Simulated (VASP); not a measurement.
# GaSb in VASP: a series of runs

The runs below take GaSb through single point, with PBE+D3(BJ).

Program: VASP 6.6.1. These are calculated values, not measurements. Logs are shortened: lines on timing, memory, paths and dates and some standing lists are left out, and cuts for length are marked.

### 1 The cell of the first run

The cell holds a slab with vacuum, 4 atoms: a = 4.349 Å, b = 4.349 Å, c = 18.910 Å, α = 90.00°, β = 90.00°, γ = 120.00°.

### 2 Single point, PBE+D3(BJ) (layers slid over each other)

The input, INCAR:

```
PREC     = Accurate       # precision mode
ENCUT    = 400            # plane-wave cutoff, eV
EDIFF    = 1E-6           # SCF threshold, eV
ISMEAR   = 0              # smearing method
SIGMA    = 0.05           # smearing width, eV
LREAL    = False          # projectors in reciprocal space
LASPH    = True           # aspherical terms in the spheres
NELM     = 120            # most SCF steps
ALGO     = Normal         # electronic algorithm
ISIF     = 2              # what is computed and relaxed
LWAVE    = False          # write WAVECAR
LCHARG   = False          # write CHGCAR
LDIPOL   = True         
IDIPOL   = 3            
DIPOL    = 0.5 0.5 0.382
GGA      = PE             # functional
IVDW     = 12             # dispersion correction
NBANDS   = 26             # bands
GGA_COMPAT= False        
NELMDL   = -8
```

The input, KPOINTS:

```
Automatic mesh
0
Gamma
  6 6 1
```

The input, POSCAR:

```
GaSb
1.0
    4.3491655207      0.0000000000      0.0000000000
   -2.1745827604      3.7664878262      0.0000000000
    0.0000000000      0.0000000000     18.9102906451
Ga Sb
2 2
Direct
    0.3333333333      0.6666666667      0.2752546442
    1.3333333333     -0.3333333333      0.5251262834
    0.6666666667      0.3333333333      0.2379656709
    1.0000000000      0.0000000000      0.4878373102
```

Potentials or basis: VASP PAW PBE potentials, release 64 (Ga_d, Sb).

The run is started by

```sh
cat potpaw_PBE.64/Ga_d/POTCAR potpaw_PBE.64/Sb/POTCAR > POTCAR
mpirun -np 1 vasp_std > vasp.out
```

OUTCAR:

```text
PREC = Accurate
   ENCUT = 400
   EDIFF = 1E-6
   ISMEAR = 0
   LREAL = False
   LASPH = True
   NELM = 120
   ISIF = 2
   GGA = PE
   IVDW = 12
   NELMDL = -8
 IVDW          = 12

 ion  position               nearest neighbor table
   1  0.333  0.667  0.275-   3 2.61   3 2.61   3 2.61
   2  0.333  0.667  0.525-   4 2.61   4 2.61   4 2.61
   3  0.667  0.333  0.238-   1 2.61   1 2.61   1 2.61
   4  0.000  0.000  0.488-   2 2.61   2 2.61   2 2.61

  LATTYP: Found a hexagonal cell.
 ALAT       =     4.3491655207
 C/A-ratio  =     4.3480273526

  Lattice vectors:

 A1 = (   4.3491655207,   0.0000000000,   0.0000000000)
 A2 = (  -2.1745827604,   3.7664878262,   0.0000000000)
 A3 = (   0.0000000000,   0.0000000000,  18.9102906451)

Analysis of symmetry for initial positions (statically):
=====================================================================
 Subroutine PRICEL returns:
 Original cell was already a primitive cell.

 Routine SETGRP: Setting up the symmetry group for a
 hexagonal supercell.

 Subroutine GETGRP returns: Found  6 space group operations
 (whereof  6 operations were pure point group operations)
 out of a pool of 24 trial point group operations.

The static configuration has the point symmetry C_3v.

Analysis of symmetry for dynamics (positions and initial velocities):
=====================================================================
 Subroutine PRICEL returns:
 Original cell was already a primitive cell.

 Routine SETGRP: Setting up the symmetry group for a
 hexagonal supercell.

 Subroutine GETGRP returns: Found  6 space group operations
 (whereof  6 operations were pure point group operations)
 out of a pool of 24 trial point group operations.

The dynamic configuration has the point symmetry C_3v.

 Subroutine INISYM returns: Found  6 space group operations
 (whereof  6 operations are pure point group operations),
 and found     1 'primitive' translations

----------------------------------------------------------------------------------------

                                     Primitive cell

  volume of cell :     309.7710

  direct lattice vectors                    reciprocal lattice vectors
     4.349165521  0.000000000  0.000000000     0.229929166  0.132749666  0.000000000
    -2.174582760  3.766487826  0.000000000     0.000000000  0.265499332  0.000000000
     0.000000000  0.000000000 18.910290645     0.000000000  0.000000000  0.052881260

  length of vectors
     4.349165521  4.349165521 18.910290645     0.265499332  0.265499332  0.052881260

  position of ions in fractional coordinates (direct lattice)
     0.333333333  0.666666667  0.275254644
     0.333333333  0.666666667  0.525126283
     0.666666667  0.333333333  0.237965671
     0.000000000  0.000000000  0.487837310

  ion indices of the primitive-cell ions
   primitive index   ion index
                 1           1
                 2           2
                 3           3
                 4           4

----------------------------------------------------------------------------------------

 KPOINTS: Automatic mesh

Automatic generation of k-mesh.
 Grid dimensions read from file:
 generate k-points for:    6    6    1

 Generating k-lattice:

  Cartesian coordinates                     Fractional coordinates (reciprocal lattice)
     0.038321528  0.022124944  0.000000000     0.166666667 -0.000000000  0.000000000
     0.000000000  0.044249889  0.000000000     0.000000000  0.166666667  0.000000000
     0.000000000  0.000000000  0.052881260     0.000000000  0.000000000  1.000000000

  Length of vectors
     0.044249889  0.044249889  0.052881260

  Shift w.r.t. Gamma in fractional coordinates (k-lattice)
     0.000000000  0.000000000  0.000000000

 Subroutine IBZKPT returns following result:
 ===========================================

 Found      7 irreducible k-points:

 Following reciprocal coordinates:
            Coordinates               Weight
  0.000000  0.000000  0.000000      1.000000
  0.166667 -0.000000  0.000000      6.000000
  0.333333 -0.000000  0.000000      6.000000
  0.500000 -0.000000  0.000000      3.000000
  0.166667  0.166667  0.000000      6.000000
  0.333333  0.166667  0.000000     12.000000
  0.333333  0.333333  0.000000      2.000000
   k-points           NKPTS =      7   k-points in BZ     NKDIM =      7   number of bands    NBANDS=     26
   number of dos      NEDOS =    301   number of ions     NIONS =      4
   total plane-waves  NPLWV =  98784
   dimension x,y,z NGX =    28 NGY =   28 NGZ =  126
   dimension x,y,z NGXF=    56 NGYF=   56 NGZF=  252
   ions per type =               2   2
   NGX,Y,Z   is equivalent  to a cutoff of  10.70, 10.70, 11.08 a.u.
   NGXF,Y,Z  is equivalent  to a cutoff of  21.41, 21.41, 22.15 a.u.
 SYSTEM =  unknown system
   PREC   = accura    normal or accurate (medium, high low for compatibility)
   ISTART =      0    job   : 0-new  1-cont  2-samecut
   ICHARG =      2    charge: 1-file 2-atom 10-const
[... 37 lines left out ...]
 non-spin polarized calculation
 Gauss-broadening in eV      SIGMA  =   0.05
  energy-cutoff  :      400.00
  volume of cell :      309.77
 maximum number of plane-waves:      5661
   NGX = 15   NGY = 15   NGZ = 61

 number of electron      35.9999994 magnetization

 dipolmoment           0.000000      0.000000     -0.087333 electrons x Angstroem

 Free energy of the ion-electron system (eV)
  ---------------------------------------------------
  ext. energy  EPLUGINS =         0.00000000
  ---------------------------------------------------
  free energy    TOTEN  =       -13.19788673 eV

  energy without entropy =      -13.19788673  energy(sigma->0) =      -13.19788673

 E-fermi :  -1.0480     XC(G=0):  -4.2705

 val. band max:       -1.2807666157   @ k =   0.0000   0.0000   0.0000
 cond. band min:      -0.8330268115   @ k =   0.0000   0.0000   0.0000
 fundamental gap:      0.4477398041
 Fermi energy:        -1.0480090202

 k-point     1 :       0.0000    0.0000    0.0000
  band No.  band energies     occupation
      1     -16.3258      2.00000
      2     -16.2709      2.00000
      3     -16.2709      2.00000
      4     -16.2070      2.00000
      5     -16.2070      2.00000
      6     -15.8633      2.00000
[... 18 lines left out ...]
     25       2.9297      0.00000
     26       2.9297      0.00000

 k-point     2 :       0.1667   -0.0000    0.0000
  band No.  band energies     occupation
      1     -16.3214      2.00000
      2     -16.2748      2.00000
      3     -16.2710      2.00000
      4     -16.2095      2.00000
      5     -16.2027      2.00000
      6     -15.8589      2.00000
[... 18 lines left out ...]
     25       3.3428      0.00000
     26       3.3759      0.00000

 k-point     3 :       0.3333   -0.0000    0.0000
  band No.  band energies     occupation
      1     -16.3122      2.00000
      2     -16.2831      2.00000
      3     -16.2714      2.00000
      4     -16.2145      2.00000
      5     -16.1941      2.00000
      6     -15.8497      2.00000
[... 18 lines left out ...]
     25       4.5694      0.00000
     26       4.7321      0.00000

 k-point     4 :       0.5000   -0.0000    0.0000
  band No.  band energies     occupation
      1     -16.3070      2.00000
      2     -16.2879      2.00000
      3     -16.2716      2.00000
      4     -16.2170      2.00000
      5     -16.1896      2.00000
      6     -15.8444      2.00000
[... 18 lines left out ...]
     25       4.9617      0.00000
     26       5.2156      0.00000

 k-point     5 :       0.1667    0.1667    0.0000
  band No.  band energies     occupation
      1     -16.3143      2.00000
      2     -16.2807      2.00000
      3     -16.2717      2.00000
      4     -16.2129      2.00000
      5     -16.1967      2.00000
      6     -15.8518      2.00000
[... 18 lines left out ...]
     25       3.6261      0.00000
     26       4.0216      0.00000

 k-point     6 :       0.3333    0.1667    0.0000
  band No.  band energies     occupation
      1     -16.3055      2.00000
      2     -16.2879      2.00000
      3     -16.2727      2.00000
      4     -16.2162      2.00000
      5     -16.1909      2.00000
      6     -15.8430      2.00000
[... 18 lines left out ...]
     25       4.1859      0.00000
     26       4.9715      0.00000

 k-point     7 :       0.3333    0.3333    0.0000
  band No.  band energies     occupation
      1     -16.2985      2.00000
      2     -16.2932      2.00000
      3     -16.2739      2.00000
      4     -16.2166      2.00000
      5     -16.1901      2.00000
      6     -15.8362      2.00000
[... 18 lines left out ...]
     25       4.7302      0.00000
     26       5.0494      0.00000

------------------------ aborting loop because EDIFF is reached ----------------------------------------

 vacuum level on the upper side and lower side of the slab       (xc-potential included)        -0.473         0.458

 Edisp (eV)   -0.74045

 E8    (eV) :    -0.3555

  FORCE on cell =-STRESS in cart. coord.  units (eV):
  Direction    XX          YY          ZZ          XY          YZ          ZX
  --------------------------------------------------------------------------------------
  -------------------------------------------------------------------------------------
  Total      -0.17360    -0.17360    -0.79527     0.00000    -0.00000     0.00000
  in kB      -0.89786    -0.89786    -4.11327     0.00000    -0.00000     0.00000
  external pressure =       -1.97 kB  Pullay stress =        0.00 kB

 VOLUME and BASIS-vectors are now :
 -----------------------------------------------------------------------------
  energy-cutoff  :      400.00
  volume of cell :      309.77
      direct lattice vectors                 reciprocal lattice vectors
     4.349165521  0.000000000  0.000000000     0.229929166  0.132749666  0.000000000
    -2.174582760  3.766487826  0.000000000     0.000000000  0.265499332  0.000000000
     0.000000000  0.000000000 18.910290645     0.000000000  0.000000000  0.052881260

 POSITION                                       TOTAL-FORCE (eV/Angst)
 -----------------------------------------------------------------------------------
     -0.00000      2.51099      5.20515        -0.000000      0.000000      0.131050
     -0.00000      2.51099      9.93029         0.000000      0.000000      0.001521
      2.17458      1.25550      4.50000        -0.000000     -0.000000      0.029457
      0.00000      0.00000      9.22515        -0.000000     -0.000000     -0.162028
 -----------------------------------------------------------------------------------
    total drift:                               -0.000004     -0.000001      0.001519

  FREE ENERGIE OF THE ION-ELECTRON SYSTEM (eV)
  ---------------------------------------------------
  free  energy   TOTEN  =       -13.9383376007 eV

  energy  without entropy=      -13.9383376007  energy(sigma->0) =      -13.93833760

 vacuum level on the upper side and lower side of the slab         2.879         3.840
```

It took 69 s on 1 thread of Intel Xeon 8481C, shared host; peak memory 0.3 GiB.

Results:

- Free energy: -13.9383 eV
- Largest force: 0.162 eV/Å
- Band gap on the k mesh: 0.45 eV
- Dispersion energy per atom: -0.185 eV

Forces in eV/Å, atoms in the order of the input:
```
Ga   0.000  0.000  0.131
Ga   0.000  0.000  0.002
Sb   0.000  0.000  0.029
Sb   0.000  0.000 -0.162
```

Caveat: the cell differs from its parent crystal (layers slid over each other); semilocal functionals underestimate gaps, and a narrow one can read as zero; spin-orbit coupling is left out, which moves the levels of the heavy elements.

### 3 Single point, PBE+D3(BJ) (layers slid over each other)

The input, INCAR:

```
SYSTEM = GaSb
PREC = Accurate
ENCUT = 400
EDIFF = 1E-6
ISMEAR = 0
SIGMA = 0.05
LREAL = .FALSE.
LASPH = .TRUE.
NELM = 120
ALGO = Normal
ISIF = 2
LWAVE = .FALSE.
LCHARG = .FALSE.
LDIPOL = .TRUE.
IDIPOL = 3
DIPOL = 0.5 0.5 0.400
GGA = PE
IVDW = 12
NBANDS = 26
GGA_COMPAT = .FALSE.
NELMDL = -8
```

The input, KPOINTS:

```
Automatic mesh
0
G
  6 6 1
  0 0 0
```

The input, POSCAR:

```
GaSb
1.0
    4.3491655207      0.0000000000      0.0000000000
   -2.1745827604      3.7664878262      0.0000000000
    0.0000000000      0.0000000000     18.9102906451
Ga Sb
2 2
Direct
    0.3333333333      0.6666666667      0.2752546442
    1.0000000000      0.0000000000      0.5610855404
    0.6666666667      0.3333333333      0.2379656709
    0.6666666667      0.3333333333      0.5237965671
```

Potentials or basis: VASP PAW PBE potentials, release 64 (Ga_d, Sb).

The run is started by

```sh
cat potpaw_PBE.64/Ga_d/POTCAR potpaw_PBE.64/Sb/POTCAR > POTCAR
mpirun -np 1 vasp_std > vasp.out
```

It took 71 s on 1 thread of Intel Xeon (Emerald Rapids), shared host; peak memory 0.3 GiB.

The run converged. Its results:

```
Free energy                : -13.8442 eV
Largest force              : 0.094 eV/Å
Band gap on the k mesh     : 0.48 eV (least direct gap 0.49 eV)
Dispersion energy per atom : -0.169 eV
```

Forces on the atoms (eV/Å):
```
Ga   0.000  0.000  0.070
Ga   0.000  0.000  0.014
Sb   0.000  0.000  0.010
Sb   0.000  0.000 -0.094
```

Levels at points of the mesh, in eV from the valence-band top:
```tsv
k point	band 14	band 15	band 16	band 17	band 18	band 19	band 20	band 21	band 22	band 23
(0.00, 0.00, 0.00)	-2.48	-0.44	-0.44	-0.01	-0.01	0.48	0.91	2.38	3.42	3.78
(0.50, 0.00, 0.00)	-5.74	-1.78	-1.35	-1.06	-0.57	0.81	1.29	1.86	2.31	5.13
```

Caveat: the cell differs from its parent crystal (layers slid over each other); semilocal functionals underestimate gaps, and a narrow one can read as zero; spin-orbit coupling is left out, which moves the levels of the heavy elements.

### 4 Single point, PBE+D3(BJ) (layers slid over each other)

The input, INCAR:

```
  PREC = Accurate
  ENCUT = 400
  EDIFF = 1E-6
  ISMEAR = 0
  SIGMA = 0.05
  LREAL = False
  LASPH = True
  NELM = 120
  ALGO = Normal
  ISIF = 2
  LWAVE = False
  LCHARG = False
  LDIPOL = True
  IDIPOL = 3
  DIPOL = 0.5 0.5 0.400
  GGA = PE
  IVDW = 12
  NBANDS = 26
  GGA_COMPAT = False
  NELMDL = -8
```

The input, KPOINTS:

```
regular mesh
0
Gamma
  6 6 1
```

The input, POSCAR:

```
GaSb
1.0
    4.3491655207      0.0000000000      0.0000000000
   -2.1745827604      3.7664878262      0.0000000000
    0.0000000000      0.0000000000     18.9102906451
Ga Sb
2 2
Direct
    0.3333333333      0.6666666667      0.2752546442
    1.3333333333     -0.3333333333      0.5610855404
    0.6666666667      0.3333333333      0.2379656709
    1.0000000000      0.0000000000      0.5237965671
```

The run is started by

```sh
cat potpaw_PBE.64/Ga_d/POTCAR potpaw_PBE.64/Sb/POTCAR > POTCAR
mpirun -np 1 vasp_std > vasp.out
```

It took 80 s on 1 thread of Intel Xeon 8481C, shared host; peak memory 0.3 GiB.

The run converged. Its results:

- Free energy: -13.8510 eV
- Largest force: 0.100 eV/Å
- Band gap on the k mesh: 0.42 eV
- Dispersion energy per atom: -0.169 eV

Forces on the atoms (eV/Å):
```
Ga   0.000  0.000  0.080
Ga   0.000  0.000  0.002
Sb   0.000  0.000  0.018
Sb   0.000  0.000 -0.100
```

Levels at points of the mesh, in eV from the valence-band top:
| k point | band 16 | band 17 | band 18 | band 19 | band 20 | band 21 |
| --- | --- | --- | --- | --- | --- | --- |
| (0.00, 0.00, 0.00) | -0.49 | 0.00 | 0.00 | 0.42 | 0.92 | 2.34 |
| (0.50, 0.00, 0.00) | -1.34 | -1.09 | -0.60 | 0.79 | 1.26 | 1.82 |

Caveat: the cell differs from its parent crystal (layers slid over each other); semilocal functionals underestimate gaps, and a narrow one can read as zero; spin-orbit coupling is left out, which moves the levels of the heavy elements.

### 5 Single point, PBE+D3(BJ) (layers slid over each other)

The input, INCAR:

```
SYSTEM = GaSb
PREC     = Accurate       ! precision mode
ENCUT    = 400            ! plane-wave cutoff, eV
EDIFF    = 1E-6           ! SCF threshold, eV
ISMEAR   = 0              ! smearing method
SIGMA    = 0.05           ! smearing width, eV
LREAL    = .False.        ! projectors in reciprocal space
LASPH    = .True.         ! aspherical terms in the spheres
NELM     = 120            ! most SCF steps
ALGO     = Normal         ! electronic algorithm
ISIF     = 2              ! what is computed and relaxed
LWAVE    = .False.        ! write WAVECAR
LCHARG   = .False.        ! write CHGCAR
LDIPOL   = .True.       
IDIPOL   = 3            
DIPOL    = 0.5 0.5 0.415
GGA      = PE             ! functional
IVDW     = 12             ! dispersion correction
NBANDS   = 26             ! bands
GGA_COMPAT= .False.      
NELMDL   = -8
```

The input, KPOINTS:

```
Automatic mesh
0
Gamma
  6 6 1
  0 0 0
```

The input, POSCAR:

```
GaSb
1.0
    4.3491655207      0.0000000000      0.0000000000
   -2.1745827604      3.7664878262      0.0000000000
    0.0000000000      0.0000000000     18.9102906451
Ga Sb
2 2
Direct
    0.3333333333      0.6666666667      0.2752546442
    1.3333333333     -0.3333333333      0.5928142965
    0.6666666667      0.3333333333      0.2379656709
    1.0000000000      0.0000000000      0.5555253232
```

The run is started by

```sh
cat potpaw_PBE.64/Ga_d/POTCAR potpaw_PBE.64/Sb/POTCAR > POTCAR
mpirun -np 1 vasp_std > vasp.out
```

Wall time 67 s (1 thread of Intel Xeon (Emerald Rapids), shared host); peak memory 0.3 GiB.

The run converged. Its results:

* Free energy: -13.8054 eV
* Largest force: 0.066 eV/Å
* Band gap on the k mesh: 0.42 eV
* Dispersion energy per atom: -0.160 eV

Forces on the atoms (eV/Å):
```
Ga   0.000  0.000  0.054
Ga   0.000  0.000  0.008
Sb   0.000  0.000  0.004
Sb   0.000  0.000 -0.066
```

Levels at points of the mesh, in eV from the valence-band top:
| k point | band 15 | band 16 | band 17 | band 18 | band 19 | band 20 | band 21 | band 22 |
| --- | --- | --- | --- | --- | --- | --- | --- | --- |
| (0.00, 0.00, 0.00) | -0.50 | -0.50 | 0.00 | 0.00 | 0.42 | 0.92 | 2.34 | 3.24 |
| (0.50, 0.00, 0.00) | -1.84 | -1.34 | -1.09 | -0.59 | 0.78 | 1.27 | 1.80 | 2.30 |

Caveat: the cell differs from its parent crystal (layers slid over each other); semilocal functionals underestimate gaps, and a narrow one can read as zero; spin-orbit coupling is left out, which moves the levels of the heavy elements.

### 6 Overview

| cell | gap on the mesh (eV) | largest force (eV/Å) |
| --- | --- | --- |
| as given, atomic positions A | 0.45 | 0.16 |
| as given, atomic positions B | 0.48 | 0.09 |
| as given, atomic positions C | 0.42 | 0.10 |
| as given, atomic positions D | 0.42 | 0.07 |

Alike in all rows: task single point; level PBE+D3(BJ); potentials or basis VASP PAW PBE potentials, release 64 (Ga_d, Sb); no spin polarisation; k mesh 6 × 6 × 1; cutoff (eV) 400; smearing gaussian 0.05 eV.

Caveats: semilocal functionals underestimate gaps, and a narrow one can read as zero; spin-orbit coupling is left out, which moves the levels of the heavy elements.

Total energies depend on the potentials used, so only differences within one code and one set of settings carry meaning.
